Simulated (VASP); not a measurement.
# Cu16C (a cell with a defect) in VASP: single point with PBE

Aim: the single point of Cu16C (a cell with a defect) with PBE.

All numbers are computed with VASP 6.6.1; they aren't measurements. Logs are shortened: lines on timing, memory, paths and dates and some standing lists are left out, and cuts for length are marked.

## Step 1: The cell of the first run

The cell holds a defect, 17 atoms: a = 6.288 Å, b = 6.288 Å, c = 6.288 Å, α = 109.47°, β = 109.47°, γ = 109.47°.

## Step 2: Single point, PBE

INCAR reads:

```
  PREC = Accurate
  ENCUT = 520
  EDIFF = 1E-6
  ISMEAR = 1
  SIGMA = 0.1
  LREAL = Auto
  LASPH = T
  NELM = 60
  ALGO = Normal
  ISIF = 2
  LWAVE = F
  LCHARG = F
  GGA = PE
  NBANDS = 104
```

KPOINTS reads:

```
regular mesh
0
Gamma
  4 4 4
```

POSCAR reads:

```
Cu16C
1.0
   -3.6303500600      3.6303500600      3.6303500600
    3.6303500600     -3.6303500600      3.6303500600
    3.6303500600      3.6303500600     -3.6303500600
Cu C
16 1
Direct
   -0.0038614733      0.0115800128      0.0131353724
   -0.0039527869      0.2476650971      0.7492475808
   -0.0038501797      0.4837868170      0.4854250887
   -0.0038909471      0.7475933326      0.2492227981
    0.2599472460      0.0114245181      0.7493416489
    0.2460237953      0.2475631785      0.4992456568
    0.2461434807      0.4976681229      0.2492171513
    0.2600246490      0.7477008980      0.0130594844
    0.4960097429     -0.0023881994      0.4992210035
    0.4961864477      0.2477732134      0.2493682386
    0.4960954096      0.4976342419     -0.0007562632
    0.4961420993      0.7476020095      0.7491694892
    0.7460298471     -0.0024026609      0.2492266545
    0.7460437576      0.2476212996     -0.0007698982
    0.7322230518      0.4838087157      0.7492473054
    0.7324124275      0.7477704505      0.4854344542
    0.9960241961      0.7475796976      0.7493253970
```

Potentials or basis: VASP PAW PBE potentials, release 64 (Cu, C).

Command:

```
> cat potpaw_PBE.64/Cu/POTCAR potpaw_PBE.64/C/POTCAR > POTCAR
> mpirun -np 1 vasp_std > vasp.out
```

OUTCAR:

```text
PREC = Accurate
   ENCUT = 520
   EDIFF = 1E-6
   ISMEAR = 1
   LREAL = Auto
   LASPH = T
   NELM = 60
   ISIF = 2
   GGA = PE

 ion  position               nearest neighbor table
   1  0.996  0.012  0.013-  17 1.92   7 2.50   6 2.50  14 2.50  13 2.50   2 2.57  12 2.57  10 2.57
                             4 2.57   5 2.71  16 2.71   8 2.71  15 2.71
   2  0.996  0.248  0.749-   7 2.57   6 2.57  14 2.57  13 2.57   9 2.57  11 2.57  16 2.57   3 2.57
                            15 2.57   1 2.57   8 2.57   5 2.57
   3  0.996  0.484  0.485-  17 1.92   6 2.50  13 2.50  14 2.50   7 2.50   2 2.57  10 2.57  12 2.57
                             4 2.57   8 2.71   5 2.71  16 2.71  15 2.71
   4  0.996  0.748  0.249-   9 2.57   7 2.57   6 2.57  14 2.57  11 2.57  13 2.57  16 2.57  15 2.57
                             3 2.57   8 2.57   1 2.57   5 2.57
   5  0.260  0.011  0.749-  17 1.92  14 2.50   9 2.50  11 2.50   6 2.50  12 2.57  10 2.57   4 2.57
                             2 2.57   8 2.71  16 2.71   1 2.71   3 2.71
   6  0.246  0.248  0.499-   3 2.50   1 2.50  15 2.50   5 2.50   9 2.57   4 2.57   2 2.57  13 2.57
                            11 2.57  12 2.57  10 2.57   7 2.57
   7  0.246  0.498  0.249-   1 2.50   8 2.50   3 2.50  16 2.50  11 2.57  10 2.57   9 2.57  12 2.57
                             4 2.57   2 2.57  14 2.57   6 2.57
   8  0.260  0.748  0.013-  17 1.92  13 2.50  11 2.50   9 2.50   7 2.50  12 2.57   2 2.57  10 2.57
                             4 2.57   5 2.71   3 2.71   1 2.71  15 2.71
   9  0.496  0.998  0.499-   8 2.50   5 2.50  15 2.50  16 2.50   4 2.57   6 2.57   7 2.57  12 2.57
                            14 2.57  10 2.57  13 2.57   2 2.57
  10  0.496  0.248  0.249-   7 2.57  11 2.57  14 2.57   9 2.57  13 2.57   6 2.57  15 2.57   3 2.57
                            16 2.57   5 2.57   1 2.57   8 2.57
  11  0.496  0.498  0.999-  15 2.50   8 2.50  16 2.50   5 2.50   7 2.57  14 2.57  13 2.57  10 2.57
                             6 2.57   4 2.57  12 2.57   2 2.57
  12  0.496  0.748  0.749-   7 2.57   9 2.57  14 2.57   6 2.57  11 2.57  13 2.57  15 2.57   3 2.57
                             1 2.57  16 2.57   8 2.57   5 2.57
  13  0.746  0.998  0.249-   8 2.50  16 2.50   3 2.50   1 2.50  11 2.57   6 2.57   9 2.57  10 2.57
                            14 2.57   2 2.57  12 2.57   4 2.57
  14  0.746  0.248  0.999-   5 2.50   1 2.50  15 2.50   3 2.50  11 2.57   4 2.57   2 2.57  10 2.57
                             9 2.57  12 2.57  13 2.57   7 2.57
  15  0.732  0.484  0.749-  17 1.91  11 2.50  14 2.50   9 2.50   6 2.50  12 2.57  10 2.57   2 2.57
                             4 2.57   3 2.71   1 2.71  16 2.71   8 2.71
  16  0.732  0.748  0.485-  17 1.92  13 2.50  11 2.50   9 2.50   7 2.50   2 2.57   4 2.57  10 2.57
                            12 2.57   5 2.71   1 2.71   3 2.71  15 2.71
  17  0.996  0.748  0.749-  15 1.91   8 1.92  16 1.92   1 1.92   5 1.92   3 1.92

  LATTYP: Found a body centered cubic cell.
 ALAT       =     7.2607001200

  Lattice vectors:

 A1 = (  -3.6303500600,   3.6303500600,   3.6303500600)
 A2 = (   3.6303500600,  -3.6303500600,   3.6303500600)
 A3 = (   3.6303500600,   3.6303500600,  -3.6303500600)

Analysis of symmetry for initial positions (statically):
[... 172 lines left out ...]
   IALGO  =     38    algorithm
   IMIX   =      4    mixing-type and parameters
     AMIX     =   0.40;   BMIX     =  1.00
     AMIX_MAG =   1.60;   BMIX_MAG =  1.00
  volume/ion in A,a.u.               =      11.26        75.97
  Fermi-wavevector in a.u.,A,eV,Ry     =   1.603973  3.031070 35.004126  2.572731
  Thomas-Fermi vector in A             =   2.700552
   LORBIT       =      0    0 simple, 1 ext, 2 COOP (PROOUT), +10 PAW based schemes
   GGA     = PE    functional components
   LHFCALC =     F    Hartree Fock is set to
   AEXX    =    0.0000 exact exchange contribution
   IVDW    =     0    specifies the selected vdW correction
   LEPSILON=     F    determine dielectric tensor
   LRPA    =     F    only Hartree local field effects (RPA)
 non-spin polarized calculation
 Methfessel and Paxton  Order N= 1 SIGMA  =   0.10
  energy-cutoff  :      520.00
  volume of cell :      191.38
 maximum number of plane-waves:      5233
 NGX is ok and might be reduce to    48

 number of electron     179.9999976 magnetization

 Free energy of the ion-electron system (eV)
  ---------------------------------------------------
  ext. energy  EPLUGINS =         0.00000000
  ---------------------------------------------------
  free energy    TOTEN  =       -65.96073474 eV

  energy without entropy =      -65.96068818  energy(sigma->0) =      -65.96071922

 E-fermi :   7.9954     XC(G=0): -12.8425

 val. band max:        7.9597686214   @ k =   0.0000   0.2500  -0.2500
 cond. band min:       8.0151152029   @ k =   0.2500  -0.2500   0.5000
 fundamental gap:      0.0553465815
 Fermi energy:         7.9954430522

 k-point     1 :       0.0000    0.0000    0.0000
  band No.  band energies     occupation
      1      -5.0532      2.00000
      2      -0.7115      2.00000
      3       1.2710      2.00000
      4       1.2712      2.00000
      5       1.2717      2.00000
      6       2.8655      2.00000
[... 2509 lines left out ...]
    101      12.4173      0.00000
    102      13.9771      0.00000

 [... further k-points ...]

 [bands above 102 left out]

------------------------ aborting loop because EDIFF is reached ----------------------------------------

  FORCE on cell =-STRESS in cart. coord.  units (eV):
  Direction    XX          YY          ZZ          XY          YZ          ZX
  --------------------------------------------------------------------------------------
  -------------------------------------------------------------------------------------
  Total        8.9864423      9.0001357      8.9947312      0.0005726     -0.0047607      0.0032699
  in kB       75.2303133     75.3449477     75.2997034      0.0047935     -0.0398542      0.0273743
  external PRESSURE =      75.2916548 kB  Pullay stress =       0.0000000 kB

 VOLUME and BASIS-vectors are now :
 -----------------------------------------------------------------------------
  energy-cutoff  :      520.00
  volume of cell :      191.38
      direct lattice vectors                 reciprocal lattice vectors
    -3.630350060  3.630350060  3.630350060     0.000000000  0.137727765  0.137727765
     3.630350060 -3.630350060  3.630350060     0.137727765  0.000000000  0.137727765
     3.630350060  3.630350060 -3.630350060     0.137727765  0.137727765  0.000000000

 POSITION                                       TOTAL-FORCE (eV/Angst)
 -----------------------------------------------------------------------------------
     -3.52661      3.62198      3.61069         0.046290      0.001409      0.000375
      0.00314      5.43692      1.79508        -0.000482      0.001162      0.001527
     -0.09779      3.62232      3.61043        -0.044663     -0.000523      0.002064
      0.00257      1.80697      5.42548         0.000424     -0.000543      0.001495
      1.81815      3.62260     -1.73520         0.000341     -0.002538      0.048541
      1.81803      1.80685     -0.02054         0.000337      0.001352      0.001688
[... 9 lines left out ...]
      1.81805      1.70654      3.61129         0.000013     -0.047765     -0.001147
      1.81837      3.62225      3.60958        -0.001684     -0.007731     -0.011835
 -----------------------------------------------------------------------------------
    total drift:                                0.003392     -0.007789     -0.023584

  FREE ENERGIE OF THE ION-ELECTRON SYSTEM (eV)
  ---------------------------------------------------
  free  energy   TOTEN  =       -65.9607347412 eV

  energy  without entropy=      -65.9606881796  energy(sigma->0) =      -65.96071922
```

OSZICAR:

```text
N       E                     dE             d eps       ncg     rms          rms(c)
DAV:   1     0.196721155817E+04    0.19672E+04   -0.73906E+04  7488   0.310E+03
DAV:   2     0.292740739770E+03   -0.16745E+04   -0.16306E+04  7488   0.647E+02
DAV:   3    -0.541419167637E+02   -0.34688E+03   -0.32808E+03  7824   0.305E+02
DAV:   4    -0.830349934475E+02   -0.28893E+02   -0.27445E+02  9528   0.111E+02
[... 11 lines left out ...]
DAV:  16    -0.659607460728E+02    0.13759E-04   -0.17176E-04  9160   0.110E-01    0.308E-02
DAV:  17    -0.659607340181E+02    0.12055E-04   -0.31015E-05  8520   0.131E-01    0.153E-02
DAV:  18    -0.659607319159E+02    0.21022E-05   -0.20312E-05 12568   0.911E-02    0.489E-03
DAV:  19    -0.659607346087E+02   -0.26928E-05   -0.10151E-05  8008   0.443E-02    0.582E-03
DAV:  20    -0.659607347412E+02   -0.13248E-06   -0.13155E-06  4176   0.171E-02
   1 F= -.65960735E+02 E0= -.65960719E+02  d E =-.465615E-04
```

stdout:

```text
POSCAR found type information on POSCAR CuC
 POSCAR found :  2 types and      17 ions
 scaLAPACK will be used
 LDA part: xc-table for (Slater+PW92), standard interpolation
 POSCAR, INCAR and KPOINTS ok, starting setup
 FFT: planning ... GRIDC
 FFT: planning ... GRID_SOFT
 FFT: planning ... GRID
 WAVECAR not read
 entering main loop
```

Wall time 49 min (1 thread of Oxide Virtual Turin-like, shared host); peak memory 0.58 GiB.

What came out:

- Free energy: -65.9607 eV
- Pressure: 7.5 GPa
- Largest force: 0.050 eV/Å
- Band gap on the k mesh: zero (bands 90 and 91 overlap by 1.09 eV)

Forces on the atoms (eV/Å):
```
Cu   0.046  0.001  0.000
Cu   0.000  0.001  0.002
Cu  -0.045 -0.001  0.002
Cu   0.000 -0.001  0.001
Cu   0.000 -0.003  0.049
Cu   0.000  0.001  0.002
Cu   0.001  0.001  0.000
Cu   0.001  0.049 -0.001
Cu   0.000  0.002  0.002
Cu  -0.001  0.000  0.000
Cu  -0.001  0.000  0.000
Cu   0.001  0.001  0.000
Cu  -0.001  0.001  0.004
Cu   0.000  0.002  0.001
Cu  -0.001  0.001 -0.050
Cu   0.000 -0.048 -0.001
C   -0.002 -0.008 -0.012
```

The gap in the log of VASP goes by the Fermi energy; the results here count the filled bands.